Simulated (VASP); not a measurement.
Here is a VASP 6.6.1 calculation.

The input INCAR:

```
SYSTEM = LiNbO3
PREC = Accurate
ENCUT = 520
EDIFF = 1E-6
ISMEAR = -1
SIGMA = 0.02
LREAL = .False.
LASPH = .True.
NELM = 100
ALGO = Normal
ISIF = 2
LWAVE = .False.
LCHARG = .False.
GGA = PE
NBANDS = 45
```

The input KPOINTS:

```
Automatic mesh
0
Gamma
  7 7 7
  0 0 0
```

Contents of POSCAR:

```
LiNbO3
1.0
    2.5578160613      1.4767557915      4.5907504748
   -2.5578160613      1.4767557915      4.5907504748
    0.0000000000     -2.9535115830      4.5907504748
Li Nb O
2 2 6
Direct
    0.2775938798      0.2775938798      0.2775938798
    0.7775938798      0.7775938798      0.7775938798
   -0.0045598058     -0.0045598058     -0.0045598058
    0.4954401942      0.4954401942      0.4954401942
    0.0997297636      0.3626496873      0.7138864752
    0.7138864752      0.0997297636      0.3626496873
    0.3626496873      0.7138864752      0.0997297636
    0.2138864752      0.8626496873      0.5997297636
    0.8626496873      0.5997297636      0.2138864752
    0.5997297636      0.2138864752      0.8626496873
```

Potentials or basis: VASP PAW PBE potentials, release 64 (Li_sv, Nb_sv, O).

Command:

```console
$ cat potpaw_PBE.64/Li_sv/POTCAR potpaw_PBE.64/Nb_sv/POTCAR potpaw_PBE.64/O/POTCAR > POTCAR
$ mpirun -np 1 vasp_std > vasp.out
```

(1) Estimate the band gap on the k mesh.

(2) Predict the largest force.

Answers

(1) 3.57 eV (least direct gap 3.65 eV).

(2) 0.015 eV/Å.

Time and hardware: the PBE single point behind this (10 atoms in its input) took 3.8 min (wall time) on one MPI rank of AMD EPYC 9R45 (Zen 5). The host was shared with other jobs.
